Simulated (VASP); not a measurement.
# Si16Ni16H (a cell with a defect) in VASP: single point with PBE

Aim: the single point of Si16Ni16H (a cell with a defect) with PBE.

All numbers are computed with VASP 6.6.1; they aren't measurements. Logs are shortened: lines on timing, memory, paths and dates and some standing lists are left out, and cuts for length are marked.

## Step 1: The cell of the first run

The cell holds a defect, 33 atoms: a = 8.324 Å, b = 8.324 Å, c = 8.324 Å, α = 103.76°, β = 131.83°, γ = 95.47°.

## Step 2: Single point, PBE

File INCAR:

```
ALGO = Normal
EDIFF = 1E-6
ENCUT = 520
GGA = PE
ISIF = 2
ISMEAR = 1
LASPH = T
LCHARG = F
LREAL = Auto
LUSENCCL = F
LWAVE = F
NBANDS = 134
NELM = 60
PREC = Accurate
SIGMA = 0.1
```

File KPOINTS:

```
k-points
0
Gamma
  2 2 2
```

File POSCAR:

```
Si16Ni16H
1.0
   -5.1384090200      3.3970617200      5.5985037800
    5.1384090200     -3.3970617200      5.5985037800
    5.1384090200      3.3970617200     -5.5985037800
Si Ni H
16 16 1
Direct
    0.1681313300      0.2091202600      0.7775194900
    0.1801838700      0.7040060700      0.2494772900
    0.6737533600      0.2087273100      0.2879741400
    0.6698474800      0.7079894000      0.7869652400
    0.3396213900      0.2908511200      0.2161087500
    0.3272915200      0.7959351300      0.7439001500
    0.8336476700      0.2910670000      0.7053519400
    0.8380107200      0.7920041500      0.2067012700
    0.3393948600      0.1241602500      0.5412820500
    0.3315114700      0.6191347500      0.0326327200
    0.8335471100      0.1189148100      0.0340653800
    0.8357017800      0.6176873700      0.5266047000
    0.1683275100      0.3757619800      0.4522974100
    0.1759829000      0.8806124500      0.9607574200
    0.6739920300      0.3809786300      0.9593803100
    0.6719760400      0.8822643000      0.4669308300
    0.4693378900      0.1003339400      0.8790522500
    0.4771348500      0.5953971200      0.3789508600
    0.9714533800      0.0968757400      0.3754173300
    0.9595726000      0.5952030400      0.8587272600
    0.0382472700      0.3994811500      0.1143908800
    0.0305148100      0.9046059200      0.6145904200
    0.5361752000      0.4031447200      0.6181808200
    0.5480150100      0.9045559600      0.1346431000
    0.0363034500      0.4136817100      0.6245781800
    0.0353764600      0.9144162500      0.1244353400
    0.5318699200      0.4103062200      0.1239082100
    0.5370628200      0.9141595500      0.6304706400
    0.4712456700      0.0861139000      0.3687768700
    0.4723842800      0.5856588700      0.8692793000
    0.9757997100      0.0896516600      0.8696436800
    0.9705522800      0.5856335700      0.3629520200
    0.2537506000      0.7494279400      0.4966805300
```

Potentials or basis: VASP PAW PBE potentials, release 64 (Si, Ni, H).

The run is started by

```
$ cat potpaw_PBE.64/Si/POTCAR potpaw_PBE.64/Ni/POTCAR potpaw_PBE.64/H/POTCAR > POTCAR
$ mpirun -np 1 vasp_std > vasp.out
```

OUTCAR:

```text
EDIFF = 1E-6
   ENCUT = 520
   GGA = PE
   ISIF = 2
   ISMEAR = 1
   LASPH = T
   LREAL = Auto
   NELM = 60
   PREC = Accurate

 ion  position               nearest neighbor table
   1  0.168  0.209  0.778-  25 2.29  22 2.31  27 2.32  19 2.38  17 2.41  31 2.42   7 2.63   5 2.74
                             9 3.11  10 3.13
   2  0.180  0.704  0.249-  33 1.63  20 2.26  26 2.28  21 2.32  18 2.33  28 2.40  32 2.69  10 2.82
                             8 2.82  14 3.08
   3  0.674  0.209  0.288-  24 2.30  25 2.31  27 2.32  17 2.41  29 2.42  19 2.43   7 2.61   5 2.63
                            12 3.11
   4  0.670  0.708  0.787-  23 2.31  28 2.32  26 2.33  30 2.39  20 2.41  18 2.43   8 2.60   6 2.82
                            11 3.13
   5  0.340  0.291  0.216-  29 2.29  18 2.31  31 2.32  23 2.38  21 2.41  27 2.42   3 2.63   1 2.74
                            13 3.11  14 3.14
   6  0.327  0.796  0.744-  33 1.63  24 2.26  30 2.28  17 2.32  22 2.33  32 2.40  28 2.69  14 2.82
                             4 2.82  10 3.09  12 3.15
   7  0.834  0.291  0.705-  20 2.30  29 2.31  31 2.32  21 2.41  25 2.42  23 2.43   3 2.61   1 2.63
                            16 3.11
   8  0.838  0.792  0.207-  19 2.31  32 2.32  30 2.33  26 2.39  24 2.41  22 2.43   4 2.60   2 2.82
                            15 3.13
   9  0.339  0.124  0.541-  29 2.31  17 2.32  19 2.33  23 2.38  28 2.42  26 2.46  15 2.61  13 2.62
[... 32 lines left out ...]
                            30 2.67  19 2.68
  26  0.035  0.914  0.124-   2 2.28  14 2.30   4 2.33   8 2.39  11 2.40   9 2.46  31 2.66  19 2.66
                            29 2.67  20 2.72
  27  0.532  0.410  0.124-   1 2.32  15 2.32   3 2.32  12 2.39   5 2.42  10 2.42  17 2.63  18 2.64
                            30 2.66  32 2.71
  28  0.537  0.914  0.630-  33 1.96  16 2.26   4 2.32  11 2.39   2 2.40   9 2.42  29 2.67  17 2.68
                             6 2.69  31 2.71  18 2.72
  29  0.471  0.086  0.369-   5 2.29   9 2.31   7 2.31  16 2.39  14 2.41   3 2.42  24 2.63  26 2.67
                            28 2.67  23 2.68
  30  0.472  0.586  0.869-   6 2.28  10 2.30   8 2.33   4 2.39  15 2.40  13 2.46  27 2.66  23 2.66
                            25 2.67  24 2.71
  31  0.976  0.090  0.870-   5 2.32   7 2.32  11 2.32  16 2.39   1 2.42  14 2.42  21 2.63  22 2.64
                            26 2.66  28 2.71
  32  0.971  0.586  0.363-  33 1.95  12 2.26   8 2.32  15 2.39   6 2.40  13 2.42  25 2.67  21 2.68
                             2 2.69  27 2.71  22 2.72
  33  0.254  0.749  0.497-   6 1.63   2 1.63  32 1.95  28 1.96

  LATTYP: Found a body centered orthorhombic cell.
 ALAT       =     6.7941234400
 B/A-ratio  =     1.5126039629
 C/A-ratio  =     1.6480429976

  Lattice vectors:

 A1 = (   5.1384090200,   3.3970617200,   5.5985037800)
 A2 = (  -5.1384090200,  -3.3970617200,   5.5985037800)
 A3 = (   5.1384090200,  -3.3970617200,  -5.5985037800)

Analysis of symmetry for initial positions (statically):
=====================================================================
 Subroutine PRICEL returns:
 Original cell was already a primitive cell.

 Routine SETGRP: Setting up the symmetry group for a
[... 182 lines left out ...]
   IALGO  =     38    algorithm
   IMIX   =      4    mixing-type and parameters
     AMIX     =   0.40;   BMIX     =  1.00
     AMIX_MAG =   1.60;   BMIX_MAG =  1.00
  volume/ion in A,a.u.               =      11.85        79.94
  Fermi-wavevector in a.u.,A,eV,Ry     =   1.361803  2.573435 25.232108  1.854508
  Thomas-Fermi vector in A             =   2.488348
   LORBIT       =      0    0 simple, 1 ext, 2 COOP (PROOUT), +10 PAW based schemes
   GGA     = PE    functional components
   LHFCALC =     F    Hartree Fock is set to
   AEXX    =    0.0000 exact exchange contribution
   IVDW    =     0    specifies the selected vdW correction
   LEPSILON=     F    determine dielectric tensor
   LRPA    =     F    only Hartree local field effects (RPA)
 non-spin polarized calculation
 Methfessel and Paxton  Order N= 1 SIGMA  =   0.10
  energy-cutoff  :      520.00
  volume of cell :      390.90
 maximum number of plane-waves:     10543
 NGX is ok and might be reduce to    64
   NGX = 31   NGY = 31   NGZ = 31

 number of electron     225.0000003 magnetization

 Free energy of the ion-electron system (eV)
  ---------------------------------------------------
  ext. energy  EPLUGINS =         0.00000000
  ---------------------------------------------------
  free energy    TOTEN  =      -192.02840992 eV

  energy without entropy =     -192.02777853  energy(sigma->0) =     -192.02819946

 E-fermi :  10.3338     XC(G=0): -12.1959

 val. band max:       10.2190089490   @ k =   0.0000   0.0000   0.0000
 cond. band min:      10.3354140909   @ k =   0.5000   0.0000   0.5000
 fundamental gap:      0.1164051418
 Fermi energy:        10.3337880809

 k-point     1 :       0.0000    0.0000    0.0000
  band No.  band energies     occupation
      1      -2.7549      2.00000
      2      -1.0563      2.00000
      3      -0.8374      2.00000
      4       0.3410      2.00000
      5       0.3832      2.00000
      6       0.6487      2.00000
[... 1005 lines left out ...]
    123      12.8074      0.00000
    124      12.8238      0.00000
 [bands above 124 left out]

------------------------ aborting loop because EDIFF is reached ----------------------------------------

  FORCE on cell =-STRESS in cart. coord.  units (eV):
  Direction    XX          YY          ZZ          XY          YZ          ZX
  --------------------------------------------------------------------------------------
  -------------------------------------------------------------------------------------
  Total        9.9476595      2.5879886     -0.7431978      2.5538345     -2.0966573     -1.5287826
  in kB       40.7725073     10.6073980     -3.0461476     10.4674106     -8.5935768     -6.2660264
  external PRESSURE =      16.1112526 kB  Pullay stress =       0.0000000 kB

 VOLUME and BASIS-vectors are now :
 -----------------------------------------------------------------------------
  energy-cutoff  :      520.00
  volume of cell :      390.90
      direct lattice vectors                 reciprocal lattice vectors
    -5.138409020  3.397061720  5.598503780     0.000000000  0.147186022  0.089309576
     5.138409020 -3.397061720  5.598503780     0.097306384  0.000000000  0.089309576
     5.138409020  3.397061720 -5.598503780     0.097306384  0.147186022  0.000000000

 POSITION                                       TOTAL-FORCE (eV/Angst)
 -----------------------------------------------------------------------------------
      4.20583      2.50204     -2.24090        -0.092281      0.319642     -0.302098
      3.97353     -0.93197      3.55344        -0.166069     -0.056836     -0.270426
     -0.90977      2.55799      3.32835        -0.263319     -0.041959     -0.051495
      4.23974      2.54380      3.30800        -0.236483     -0.079136     -0.055326
      0.85985      0.89981      2.31982         0.095197     -0.323740      0.296385
      6.23055      0.93506      2.12366         0.165527      0.062217      0.270776
[... 25 lines left out ...]
     -0.11287      2.54056      6.68032         0.027195      0.135913      0.265830
      5.09914      0.00341      2.83563        -0.001329     -0.002398     -0.004776
 -----------------------------------------------------------------------------------
    total drift:                                0.004655      0.002734      0.000529

  FREE ENERGIE OF THE ION-ELECTRON SYSTEM (eV)
  ---------------------------------------------------
  free  energy   TOTEN  =      -192.0284099243 eV

  energy  without entropy=     -192.0277785338  energy(sigma->0) =     -192.02819946
```

OSZICAR:

```text
N       E                     dE             d eps       ncg     rms          rms(c)
DAV:   1     0.181873418682E+04    0.18187E+04   -0.93185E+04  2144   0.196E+03
DAV:   2     0.377401145080E+02   -0.17810E+04   -0.17197E+04  2144   0.458E+02
DAV:   3    -0.200805876599E+03   -0.23855E+03   -0.21811E+03  2186   0.185E+02
[... 14 lines left out ...]
DAV:  18    -0.192028491853E+03   -0.15488E-04   -0.60137E-04  3064   0.330E-01    0.959E-02
DAV:  19    -0.192028413950E+03    0.77903E-04   -0.25239E-04  2856   0.238E-01    0.350E-02
DAV:  20    -0.192028411244E+03    0.27059E-05   -0.65975E-05  3224   0.643E-02    0.194E-02
DAV:  21    -0.192028409985E+03    0.12593E-05   -0.16295E-05  2848   0.481E-02    0.776E-03
DAV:  22    -0.192028409924E+03    0.60496E-07   -0.22779E-06  1240   0.180E-02
   1 F= -.19202841E+03 E0= -.19202820E+03  d E =-.631391E-03
```

stdout:

```text
Offloading initialized ...    1 GPUs detected
 POSCAR found type information on POSCAR SiNiH
 POSCAR found :  3 types and      33 ions
 scaLAPACK will be used selectively (only on CPU)
 LDA part: xc-table for (Slater+PW92), standard interpolation
 POSCAR, INCAR and KPOINTS ok, starting setup
 FFT: planning ... GRIDC
 FFT: planning ... GRID_SOFT
 FFT: planning ... GRID
 WAVECAR not read
 entering main loop
```

Wall time 3.4 min (1 × NVIDIA H100 80GB with 1 thread of AMD EPYC 7R13 (Zen 3), shared host); peak memory 1.7 GiB.

What came out:

```
Free energy            : -192.0284 eV
Pressure               : 1.6 GPa
Largest force          : 0.468 eV/Å
Band gap on the k mesh : zero (an odd number of electrons rules out a gap without spin polarisation)
```

Forces on the atoms (eV/Å):
```
Si  -0.092  0.320 -0.302
Si  -0.166 -0.057 -0.270
Si  -0.263 -0.042 -0.051
Si  -0.236 -0.079 -0.055
Si   0.095 -0.324  0.296
Si   0.166  0.062  0.271
Si   0.262  0.049  0.057
Si   0.240  0.074  0.052
Si  -0.385 -0.107 -0.057
Si  -0.373  0.277 -0.048
Si  -0.290 -0.180  0.095
Si  -0.018 -0.189  0.064
Si   0.384  0.102  0.054
Si   0.376 -0.273  0.055
Si   0.290  0.183 -0.093
Si   0.016  0.189 -0.064
Ni  -0.198  0.136 -0.026
Ni   0.034  0.126 -0.080
Ni  -0.032  0.010 -0.021
Ni  -0.095 -0.114 -0.052
Ni   0.200 -0.139  0.029
Ni  -0.037 -0.125  0.078
Ni   0.026 -0.010  0.022
Ni   0.100  0.116  0.051
Ni  -0.065  0.036  0.018
Ni  -0.002  0.106 -0.046
Ni  -0.061 -0.024  0.032
Ni  -0.023 -0.136 -0.262
Ni   0.069 -0.039 -0.019
Ni  -0.004 -0.107  0.046
Ni   0.059  0.026 -0.033
Ni   0.027  0.136  0.266
H   -0.001 -0.002 -0.005
```

Stress tensor (GPa, compression positive):
```
 4.08  1.05 -0.63
 1.05  1.06 -0.86
-0.63 -0.86 -0.30
```

Caveat: the k points lie up to 0.54 Å⁻¹ apart, too coarse for converged energies and pressures of a metal; an odd number of electrons without spin polarisation forces a metal; a magnetic or distorted state may lie lower. Spin polarisation is off, so any magnetic state and its effect on volume and gap are missing.

The gap in the log of VASP goes by the Fermi energy; the results here count the filled bands.